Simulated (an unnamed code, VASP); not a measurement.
## Te2Mo in VASP and in the unnamed code

```
Mo Te
1.0
     3.70382    0.00000    0.00000
    -1.85191    3.20760    0.00000
     0.00000    0.00000   31.53418
Mo Te
1 2
Direct
  0.33333 0.66667 0.28540
  0.66667 0.33333 0.34063
  0.66667 0.33333 0.23017
```

Change from the starting cell: hydrostatic strain +4.0%.

Alike in both runs: task single point; functional HSE06; k mesh 6 × 6 × 1; no spin polarisation.

|  | VASP | unnamed code |
| --- | --- | --- |
| version | VASP 6.6.1 | unnamed code |
| potentials or method | VASP PAW PBE potentials, release 64 (Mo_sv, Te) | plane waves, PAW |
| plane-wave cutoff (eV) | 520 | 420 |
| occupations | gaussian, width 0.01 eV | fixed |
| valence electrons in the cell | 26 | 46 |

|  | VASP | unnamed code | unnamed code less VASP |
| --- | --- | --- | --- |
| gap on the k mesh at the Fermi level (eV) | 1.11 | 1.11 | 0.000 |
| rms of the force components (eV/Å) | 0.130 | 0.121 | -0.0089 |

Atom by atom the forces differ by 0.009 eV/Å (rms over components). VASP's potentials hold 26 valence electrons a cell and the unnamed code's 46, so a difference there can come from the potentials and not from the codes. The unnamed code's warnings: stress exchange threshold loose, stress scf threshold loose.

Spin-orbit coupling is off throughout.

Time and hardware:

|  | VASP | unnamed code |
| --- | --- | --- |
| wall time | not given | 171 s |
| run on | 1 core | 2 threads |
| processor | Intel Xeon (Emerald Rapids) | AMD EPYC 7R13 (Zen 3) |
| GPUs | none | 1 NVIDIA H100 GPU |
| launch command | `mpirun -np 1 vasp_std > vasp.out` | not recorded |

Each time is that of a single run on a host shared with other jobs, which can slow it. A run may also have computed things that aren't shown. The unnamed code was a development build. These times show the scale of the cost.
